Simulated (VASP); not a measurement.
Be3CdO4: relaxation of cell and atoms with PBE

The system is Be3CdO4.

```
Be Cd O
1.0
     4.56000    0.00000    0.00000
    -2.28000    3.94908    0.00000
     0.00000    0.00000    8.60000
Be Cd O
6 2 8
Direct
  0.00000 0.00000 0.00000
  0.66667 0.33333 0.93800
  0.33333 0.66667 0.06200
  0.00000 0.00000 0.50000
  0.33333 0.66667 0.43800
  0.66667 0.33333 0.56200
  0.33333 0.66667 0.75000
  0.66667 0.33333 0.25000
  0.66495 0.66495 0.00000
  0.00000 0.33505 0.00000
  0.33505 0.00000 0.00000
  0.66495 0.66495 0.50000
  0.00000 0.33505 0.50000
  0.33505 0.00000 0.50000
  0.66667 0.33333 0.75000
  0.33333 0.66667 0.25000
```

```json
{"Program": "VASP 6.6.1", "Task": "relaxation of cell and atoms", "Functional": "PBE", "Potentials or basis": "VASP PAW PBE potentials, release 64 (Be, Cd, O)", "Cutoff": "600 eV", "k mesh": "3 × 3 × 2", "Occupations": "gaussian, width 0.15 eV", "Spin": "no spin polarisation", "Dipole correction": "no", "Further INCAR settings": "LREAL = Auto; ALGO = Normal; EDIFF = 1e-07; IBRION = 2; EDIFFG = -0.08; NSW = 36; ISIF = 3"}
```

```yaml
Relaxed_volume: 9.97 Å³/atom
Relaxed_cell: a = 4.584 Å, b = 4.584 Å, c = 8.767 Å, α = 90.00°, β = 90.00°, γ = 120.00°
Space_group_after_relaxing_to_0.1_Å: P-62c (No. 190)
Energy_gained_by_relaxing: 13.8 meV/atom
Ionic_steps: 4
Pressure_after_relaxing: -0.2 GPa
Largest_force_after_relaxing: 0.034 eV/Å
Band_gap_on_the_k_mesh: 0.53 eV
```

Forces on the atoms (eV/Å):
```
Be   0.000  0.000  0.000
Be   0.000  0.000  0.029
Be   0.000  0.000 -0.029
Be   0.000  0.000  0.000
Be   0.000  0.000  0.029
Be   0.000  0.000 -0.029
Cd   0.000  0.000  0.000
Cd   0.000  0.000  0.000
O    0.017  0.029  0.000
O    0.017 -0.029  0.000
O   -0.034  0.000  0.000
O    0.017  0.029  0.000
O    0.017 -0.029  0.000
O   -0.034  0.000  0.000
O    0.000  0.000  0.000
O    0.000  0.000  0.000
```

Stress tensor (GPa, compression positive):
```
-0.41  0.00  0.00
 0.00 -0.41  0.00
 0.00  0.00  0.36
```

Step by step:
| step | energy change (eV) | largest force (eV/Å) | pressure (GPa) | volume (Å³) |
| --- | --- | --- | --- | --- |
| 1 | 0.0000 | 1.1907 | 4.06 | 154.87 |
| 2 | -0.2084 | 0.2499 | -0.83 | 160.42 |
| 3 | -0.2095 | 0.2171 | -0.53 | 160.03 |
| 4 | -0.2204 | 0.0336 | -0.15 | 159.55 |

Final structure:
```yaml
crystal:
  lattice:
    - [4.58408, 0.00000, 0.00000]
    - [-2.29204, 3.96993, 0.00000]
    - [0.00000, 0.00000, 8.76696]
  atoms:
    - { symbol: Be, position: [0.00000, 0.00000, 0.00000] }
    - { symbol: Be, position: [0.66667, 0.33333, 0.93086] }
    - { symbol: Be, position: [0.33333, 0.66667, 0.06914] }
    - { symbol: Be, position: [0.00000, 0.00000, 0.50000] }
    - { symbol: Be, position: [0.33333, 0.66667, 0.43086] }
    - { symbol: Be, position: [0.66667, 0.33333, 0.56914] }
    - { symbol: Cd, position: [0.33333, 0.66667, 0.75000] }
    - { symbol: Cd, position: [0.66667, 0.33333, 0.25000] }
    - { symbol: O, position: [0.66534, 0.66534, 0.00000] }
    - { symbol: O, position: [0.00000, 0.33466, 0.00000] }
    - { symbol: O, position: [0.33466, 0.00000, 0.00000] }
    - { symbol: O, position: [0.66534, 0.66534, 0.50000] }
    - { symbol: O, position: [0.00000, 0.33466, 0.50000] }
    - { symbol: O, position: [0.33466, 0.00000, 0.50000] }
    - { symbol: O, position: [0.66667, 0.33333, 0.75000] }
    - { symbol: O, position: [0.33333, 0.66667, 0.25000] }
```

Levels at points of the mesh, in eV from the valence-band top:
```csv
k point,band 38,band 39,band 40,band 41,band 42,band 43,band 44,band 45,band 46,band 47
"(0.00, 0.00, 0.00)",-0.37,-0.20,-0.20,0.00,0.00,0.53,3.62,6.78,7.62,7.67
"(0.00, 0.00, 0.50)",-0.45,-0.19,-0.19,-0.19,-0.19,1.96,1.96,8.18,8.18,8.26
```

It took 15 min on 1 thread of AMD EPYC 7571, on a shared host, peak memory 0.29 GiB.

Caveat: the k points lie up to 0.53 Å⁻¹ apart in the final cell; semilocal functionals underestimate gaps, and a narrow one can read as zero; the relaxation stopped at a loose force limit of 0.08 eV/Å, so its end isn't a converged minimum.
